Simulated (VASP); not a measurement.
# Al17P16 (a cell with a defect) in VASP: relaxation of the atoms with PBE

Aim: the relaxation of the atoms of Al17P16 (a cell with a defect) with PBE.

Everything below comes from runs of VASP 6.6.1. Logs are shortened: lines on timing, memory, paths and dates and some standing lists are left out, and cuts for length are marked.

## 1. The cell of the first run

The cell holds a defect, 33 atoms: a = 9.539 Å, b = 9.539 Å, c = 9.539 Å, α = 109.47°, β = 109.47°, γ = 109.47°.

## 2. Relaxation of the atoms, PBE

INCAR

```
SYSTEM = Al17P16
  PREC = Accurate
  ENCUT = 520
  EDIFF = 1E-6
  ISMEAR = -4
  SIGMA = 0.01
  LREAL = Auto
  LASPH = .TRUE.
  NELM = 80
  ALGO = Normal
  ISIF = 2
  LWAVE = .FALSE.
  LCHARG = .FALSE.
  GGA = PE
  IBRION = 2
  NSW = 65
  EDIFFG = -0.025
  NELECT = 128.0
  KPAR = 2
```

KPOINTS

```
Automatic mesh
0
Gamma
  2 2 2
  0.5 0.5 0.5
```

POSCAR

```
Al17P16
1.0
    5.5073398859      5.5073398859     -5.5073398859
   -5.5073398859     -5.5073398859     -5.5073398859
   -5.5073398859      5.5073398859      5.5073398859
Al P
17 16
Direct
    0.2516033926      0.0025707950      0.7535757321
    0.5002117691      0.7501480621      0.7478700785
    0.7268360153      0.4800835972      0.7243105755
    0.7524768668      0.0024858558      0.2525158943
   -0.0021609593      1.0213961053     -0.0010031104
    0.2738182413      0.7515461790      0.0037610782
    0.5001479313      0.4978611684      0.0001948217
    0.7469204946      0.2509939482      0.0002020083
   -0.0007828527      0.2509834862      0.7479951331
    0.4983462925     -0.0029723106      0.4993101996
    0.7469508597      0.7501530251      0.5011962657
   -0.0019932174      0.7525857016      0.2720114986
    0.2514943394      0.5033120331      0.2524217784
    0.4983284312      0.2493029734      0.2470435635
   -0.0008015366      0.4978443165      0.5011631074
    0.2459999772      0.2492289577      0.4992514149
   -0.0003107821      0.7498651587      0.0034261914
    0.2440123504      0.9953007427     -0.0014727280
    0.5147456620      0.7501483246      0.0001961803
    0.7552673458      0.5021165066      0.0016918616
    0.7492068161      0.0001196597      0.5001592931
   -0.0047010934      0.9910039840      0.2438317426
    0.2417702689      0.7490961910      0.2450081145
    0.4992945845      0.5002331330      0.2502309909
    0.7492133343      0.2501892265      0.2502502260
   -0.0007783320      0.2654503743      0.0002547974
    0.4991862847      1.0001314107      0.7501619950
    0.7527966795      0.7518105410      0.7541309164
   -0.0006960972      0.7502179467      0.5158636443
    0.2492154384      0.5001812756      0.5001914128
    0.4838736288      0.2348266014      0.4848384986
    0.0020173697      0.5077344846      0.7585672658
    0.2492322699      0.2501853968      0.7501904884
```

Potentials or basis: VASP PAW PBE potentials, release 64 (Al, P).

Started as:

```
$ cat potpaw_PBE.64/Al/POTCAR potpaw_PBE.64/P/POTCAR > POTCAR
$ mpirun -np 4 vasp_std > vasp.out
```

OUTCAR:

```text
SYSTEM = Al17P16
   PREC = Accurate
   ENCUT = 520
   EDIFF = 1E-6
   ISMEAR = -4
   LREAL = Auto
   LASPH = .TRUE.
   NELM = 80
   ISIF = 2
   GGA = PE
   IBRION = 2
   NSW = 65
   EDIFFG = -0.025
   NELECT = 128.0

 ion  position               nearest neighbor table
   1  0.252  0.003  0.754-  29 2.36  33 2.38  27 2.38  18 2.38
   2  0.500  0.750  0.748-  19 2.36  30 2.38  27 2.38  28 2.38
   3  0.727  0.480  0.724-  31 2.31  28 2.43  32 2.44  20 2.50  17 2.61
   4  0.752  0.002  0.253-  19 2.36  21 2.38  25 2.38  22 2.38
   5  0.998  0.021  0.999-  26 2.32  28 2.43  18 2.44  22 2.45  17 2.61
   6  0.274  0.752  0.004-  19 2.31  23 2.43  32 2.43  18 2.45  17 2.61
   7  0.500  0.498  0.000-  19 2.36  24 2.38  33 2.38  20 2.42
   8  0.747  0.251  0.000-  26 2.36  20 2.37  27 2.38  25 2.38
   9  0.999  0.251  0.748-  26 2.36  33 2.38  21 2.38  32 2.41
  10  0.498  0.997  0.499-  31 2.36  27 2.38  21 2.38  23 2.41
  11  0.747  0.750  0.501-  29 2.36  24 2.38  21 2.38  28 2.39
  12  0.998  0.753  0.272-  29 2.33  22 2.38  23 2.43  20 2.44  17 2.56
  13  0.251  0.503  0.252-  26 2.36  24 2.38  30 2.38  23 2.40
  14  0.498  0.249  0.247-  31 2.36  25 2.38  24 2.38  18 2.41
  15  0.999  0.498  0.501-  29 2.36  25 2.38  30 2.38  32 2.42
  16  0.246  0.249  0.499-  31 2.36  33 2.38  30 2.38  22 2.43
  17  1.000  0.750  0.003-  12 2.56   6 2.61   5 2.61   3 2.61  23 2.67  22 2.68  32 2.69  20 2.70
                            18 2.72  28 2.74
  18  0.244  0.995  0.999-   1 2.38  14 2.41   5 2.44   6 2.45  17 2.72
  19  0.515  0.750  0.000-   6 2.31   7 2.36   4 2.36   2 2.36
  20  0.755  0.502  0.002-   8 2.37   7 2.42  12 2.44   3 2.50  17 2.70
  21  0.749  0.000  0.500-   4 2.38  10 2.38  11 2.38   9 2.38
  22  0.995  0.991  0.244-   4 2.38  12 2.38  16 2.43   5 2.45  17 2.68
  23  0.242  0.749  0.245-  13 2.40  10 2.41   6 2.43  12 2.43  17 2.67
  24  0.499  0.500  0.250-  11 2.38   7 2.38  14 2.38  13 2.38
  25  0.749  0.250  0.250-  15 2.38  14 2.38   4 2.38   8 2.38
  26  0.999  0.265  0.000-   5 2.32  13 2.36   9 2.36   8 2.36
  27  0.499  0.000  0.750-   1 2.38  10 2.38   8 2.38   2 2.38
  28  0.753  0.752  0.754-   2 2.38  11 2.39   5 2.43   3 2.43  17 2.74
  29  0.999  0.750  0.516-  12 2.33  15 2.36  11 2.36   1 2.36
  30  0.249  0.500  0.500-   2 2.38  15 2.38  16 2.38  13 2.38
  31  0.484  0.235  0.485-   3 2.31  14 2.36  10 2.36  16 2.36
  32  0.002  0.508  0.759-   9 2.41  15 2.42   6 2.43   3 2.44  17 2.69
  33  0.249  0.250  0.750-   7 2.38   1 2.38  16 2.38   9 2.38

  LATTYP: Found a body centered cubic cell.
 ALAT       =    11.0146797718

  Lattice vectors:

 A1 = (   5.5073398859,   5.5073398859,  -5.5073398859)
 A2 = (  -5.5073398859,  -5.5073398859,  -5.5073398859)
 A3 = (  -5.5073398859,   5.5073398859,   5.5073398859)

Analysis of symmetry for initial positions (statically):
=====================================================================
 Subroutine PRICEL returns:
 Original cell was already a primitive cell.

 Routine SETGRP: Setting up the symmetry group for a
 body centered cubic supercell.

 Subroutine GETGRP returns: Found  1 space group operations
 (whereof  1 operations were pure point group operations)
 out of a pool of 48 trial point group operations.

The static configuration has the point symmetry C_1 .

Analysis of symmetry for dynamics (positions and initial velocities):
=====================================================================
 Subroutine PRICEL returns:
 Original cell was already a primitive cell.

 Routine SETGRP: Setting up the symmetry group for a
 body centered cubic supercell.

 Subroutine GETGRP returns: Found  1 space group operations
 (whereof  1 operations were pure point group operations)
 out of a pool of 48 trial point group operations.

The dynamic configuration has the point symmetry C_1 .

 Subroutine INISYM returns: Found  1 space group operations
 (whereof  1 operations are pure point group operations),
 and found     1 'primitive' translations

----------------------------------------------------------------------------------------

                                     Primitive cell

  volume of cell :     668.1679

[... 93 lines left out ...]

  Length of vectors
     0.064196762  0.064196762  0.064196762

  Shift w.r.t. Gamma in fractional coordinates (k-lattice)
     0.500000000  0.500000000  0.500000000

 TETIRR: Found     12 inequivalent tetrahedra from       48

 Subroutine IBZKPT returns following result:
 ===========================================

 Found      4 irreducible k-points:

 Following reciprocal coordinates:
            Coordinates               Weight
  0.250000  0.250000  0.250000      2.000000
 -0.250000  0.250000  0.250000      2.000000
  0.250000 -0.250000  0.250000      2.000000
  0.250000  0.250000 -0.250000      2.000000
   k-points           NKPTS =      4   k-points in BZ     NKDIM =      4   number of bands    NBANDS=     82
   number of dos      NEDOS =    301   number of ions     NIONS =     33
   total plane-waves  NPLWV = 373248
   dimension x,y,z NGX =    72 NGY =   72 NGZ =   72
   dimension x,y,z NGXF=   144 NGYF=  144 NGZF=  144
   ions per type =              17  16
   NGX,Y,Z   is equivalent  to a cutoff of  12.55, 12.55, 12.55 a.u.
   NGXF,Y,Z  is equivalent  to a cutoff of  25.10, 25.10, 25.10 a.u.
 SYSTEM =  Al17P16
   PREC   = accura    normal or accurate (medium, high low for compatibility)
   ISTART =      0    job   : 0-new  1-cont  2-samecut
   ICHARG =      2    charge: 1-file 2-atom 10-const
   ISPIN  =      1    spin polarized calculation?
   LNONCOLLINEAR =      F non collinear calculations
   LSORBIT =      F    spin-orbit coupling
   LASPH  =      T    aspherical Exc in radial PAW
   ENCUT  =  520.0 eV  38.22 Ry    6.18 a.u.  17.74 17.74 17.74*2*pi/ulx,y,z
   NELM   =     80;   NELMIN=  2; NELMDL= -5     # of ELM steps
   EDIFF  = 0.1E-05   stopping-criterion for ELM
   LREAL  =      T    real-space projection
   EDIFFG = -.3E-01   stopping-criterion for IOM
   NSW    =     65    number of steps for IOM
   IBRION =      2    ionic relax: 0-MD 1-quasi-New 2-CG
   NFREE  =      1    steps in history (QN), initial steepest desc. (CG)
   ISIF   =      2    stress and relaxation
   ISYM   =      2    0-nonsym 1-usesym 2-fastsym
   POTIM  = 0.5000    time-step for ionic-motion
   TEBEG  =    0.0;   TEEND  =   0.0 temperature during run
   PSTRESS=    0.0 pullay stress
   NELECT =     128.0000    total number of electrons
   NUPDOWN=      -1.0000    fix difference up-down
   EMIN   =  10.00;   EMAX   =-10.00  energy-range for DOS
   EFERMI =   0.00;   METHOD = LEGACY
   ISMEAR =    -4;   SIGMA  =   0.01  broadening in eV -4-tet -1-fermi 0-gaus
   EFERMI_NEDOS =   21; number of points for ismear=-14 and -15
   IALGO  =     38    algorithm
   IMIX   =      4    mixing-type and parameters
     AMIX     =   0.40;   BMIX     =  1.00
     AMIX_MAG =   1.60;   BMIX_MAG =  1.00
  volume/ion in A,a.u.               =      20.25       136.64
  Fermi-wavevector in a.u.,A,eV,Ry     =   0.943734  1.783399 12.117810  0.890634
  Thomas-Fermi vector in A             =   2.071470
   LORBIT       =      0    0 simple, 1 ext, 2 COOP (PROOUT), +10 PAW based schemes
   GGA     = PE    functional components
   LHFCALC =     F    Hartree Fock is set to
   AEXX    =    0.0000 exact exchange contribution
   IVDW    =     0    specifies the selected vdW correction
   LEPSILON=     F    determine dielectric tensor
   LRPA    =     F    only Hartree local field effects (RPA)
 conjugate gradient relaxation of ions
 non-spin polarized calculation
 Fermi weights with tetrahedron method witout Bloechl corrections
  energy-cutoff  :      520.00
  volume of cell :      668.17
 maximum number of plane-waves:     18000
 NGX is ok and might be reduce to    70

--------------------------------------- Ionic step        1  -------------------------------------------

 number of electron     128.0000009 magnetization

 Free energy of the ion-electron system (eV)
  ---------------------------------------------------
  ext. energy  EPLUGINS =         0.00000000
  ---------------------------------------------------
  free energy    TOTEN  =      -183.86488881 eV

  energy without entropy =     -183.86488881  energy(sigma->0) =     -183.86488881

------------------------ aborting loop because EDIFF is reached ----------------------------------------

  FORCE on cell =-STRESS in cart. coord.  units (eV):
  Direction    XX          YY          ZZ          XY          YZ          ZX
  --------------------------------------------------------------------------------------
  -------------------------------------------------------------------------------------
  Total      -24.6206550    -24.5278373    -24.7165434      0.2751568      0.2810608     -0.0671535
  in kB      -59.0370372    -58.8144727    -59.2669648      0.6597891      0.6739462     -0.1610252
  external PRESSURE =     -59.0394916 kB  Pullay stress =       0.0000000 kB
[... 182 lines left out ...]
  FREE ENERGIE OF THE ION-ELECTRON SYSTEM (eV)
  ---------------------------------------------------
  free  energy   TOTEN  =      -183.9912063865 eV

  energy  without entropy=     -183.9912063865  energy(sigma->0) =     -183.99120639

[... ionic steps 4 to 7 ...]

--------------------------------------- Ionic step        8  -------------------------------------------

 number of electron     128.0000015 magnetization

------------------------ aborting loop because EDIFF is reached ----------------------------------------
[... 129 lines left out ...]
--------------------------------------- Ionic step       10  -------------------------------------------

 number of electron     128.0000014 magnetization

 Free energy of the ion-electron system (eV)
  ---------------------------------------------------
  ext. energy  EPLUGINS =         0.00000000
  ---------------------------------------------------
  free energy    TOTEN  =      -184.00549177 eV

  energy without entropy =     -184.00549177  energy(sigma->0) =     -184.00549177

 E-fermi :   4.2819     XC(G=0):  -9.1446

 val. band max:        4.2495401530   @ k =   0.2500   0.2500   0.2500
 cond. band min:       5.4914763783   @ k =   0.2500   0.2500   0.2500
 fundamental gap:      1.2419362254
 Fermi energy:         4.2819265036

 k-point     1 :       0.2500    0.2500    0.2500
  band No.  band energies     occupation
      1      -6.7801      2.00000
      2      -6.1223      2.00000
      3      -6.1210      2.00000
      4      -6.1193      2.00000
      5      -5.1653      2.00000
      6      -5.1375      2.00000
[... 305 lines left out ...]
     75       8.1423      0.00000
     76       8.2094      0.00000
 [bands above 76 left out]

------------------------ aborting loop because EDIFF is reached ----------------------------------------

  FORCE on cell =-STRESS in cart. coord.  units (eV):
  Direction    XX          YY          ZZ          XY          YZ          ZX
  --------------------------------------------------------------------------------------
  -------------------------------------------------------------------------------------
  Total      -24.8921255    -24.8869202    -24.8936847      0.0219400     -0.0246499     -0.0218024
  in kB      -59.6879871    -59.6755055    -59.6917259      0.0526091     -0.0591071     -0.0522791
  external PRESSURE =     -59.6850728 kB  Pullay stress =       0.0000000 kB
[... 48 lines left out ...]
  FREE ENERGIE OF THE ION-ELECTRON SYSTEM (eV)
  ---------------------------------------------------
  free  energy   TOTEN  =      -184.0054917659 eV

  energy  without entropy=     -184.0054917659  energy(sigma->0) =     -184.00549177

 reached required accuracy - stopping structural energy minimisation
```

It took 11 min on 4 MPI ranks of Intel Xeon Platinum 8559C (Emerald Rapids), shared host; peak memory 0.53 GiB.

Results:

| Quantity | Value |
| --- | --- |
| Free energy | -184.0055 eV |
| Energy gained by relaxing | 4.3 meV/atom |
| Ionic steps | 10 |
| Largest force after relaxing | 0.017 eV/Å |

Forces in eV/Å, atoms in the order of the input:
```
Al   0.008 -0.001  0.000
Al  -0.006 -0.002  0.000
Al  -0.006  0.008  0.014
Al  -0.003  0.002  0.003
Al  -0.011 -0.003 -0.005
Al   0.007 -0.003 -0.003
Al  -0.014 -0.005  0.004
Al   0.001  0.002  0.009
Al   0.007  0.004  0.012
Al   0.002  0.008  0.002
Al   0.003 -0.002 -0.009
Al   0.002  0.014 -0.002
Al  -0.002  0.002  0.003
Al   0.002  0.002 -0.010
Al   0.006 -0.012 -0.011
Al  -0.008 -0.004 -0.001
Al  -0.002 -0.009 -0.005
P    0.001 -0.004  0.004
P    0.002  0.002 -0.004
P   -0.009  0.004  0.002
P    0.005  0.000  0.007
P   -0.006 -0.003 -0.003
P    0.011  0.006 -0.003
P   -0.005  0.002 -0.003
P    0.003  0.003 -0.002
P   -0.005 -0.006 -0.002
P    0.005  0.000  0.002
P    0.000  0.002 -0.005
P    0.007 -0.007 -0.003
P   -0.009 -0.003 -0.004
P    0.003  0.001  0.009
P    0.011 -0.003  0.001
P    0.000  0.005  0.004
```

Step by step:
```tsv
step	energy change (eV)	largest force (eV/Å)	pressure (GPa)
1	0.0000	1.1072	-5.90
2	-0.1260	0.2516	-5.94
3	-0.1263	0.2863	-5.94
4	-0.1357	0.0744	-5.95
5	-0.1360	0.0828	-5.95
6	-0.1382	0.0516	-5.95
7	-0.1392	0.0654	-5.96
8	-0.1401	0.0345	-5.96
9	-0.1401	0.0396	-5.96
10	-0.1406	0.0174	-5.97
```

Final structure:
```
CELL_PARAMETERS angstrom
5.50734 5.50734 -5.50734
-5.50734 -5.50734 -5.50734
-5.50734 5.50734 5.50734
ATOMIC_POSITIONS crystal
Al 0.25061 0.00185 0.75245
Al 0.49933 0.75001 0.74858
Al 0.72368 0.47494 0.72398
Al 0.75111 0.00178 0.25159
Al 0.99908 0.02527 0.99995
Al 0.27538 0.75057 0.00111
Al 0.49985 0.49853 0.99989
Al 0.74792 0.25076 0.00033
Al 0.99924 0.25101 0.74898
Al 0.49864 0.99855 0.49990
Al 0.74733 0.75027 0.50071
Al 0.99824 0.74988 0.27608
Al 0.25053 0.50212 0.25158
Al 0.49843 0.24973 0.24816
Al 0.99923 0.49866 0.50118
Al 0.24706 0.24937 0.49953
Al 0.99944 0.74978 0.00085
P 0.24160 0.99239 0.00041
P 0.51428 0.75010 0.00023
P 0.75691 0.50764 0.99971
P 0.74917 0.00056 0.50029
P 0.99902 0.99214 0.24244
P 0.24109 0.75035 0.24299
P 0.49900 0.50018 0.24992
P 0.74908 0.25040 0.25036
P 0.99923 0.26492 0.00028
P 0.49911 0.00034 0.75039
P 0.75654 0.75017 0.75779
P 0.99897 0.75016 0.51589
P 0.24894 0.49983 0.50003
P 0.48409 0.23530 0.48507
P 0.99958 0.50836 0.75860
P 0.24901 0.25022 0.75009
```

Caveat: the cell carries a net charge on a neutralising background, which shifts energy and pressure; the cell is charged against a uniform background, so pressure and absolute levels hang on convention.
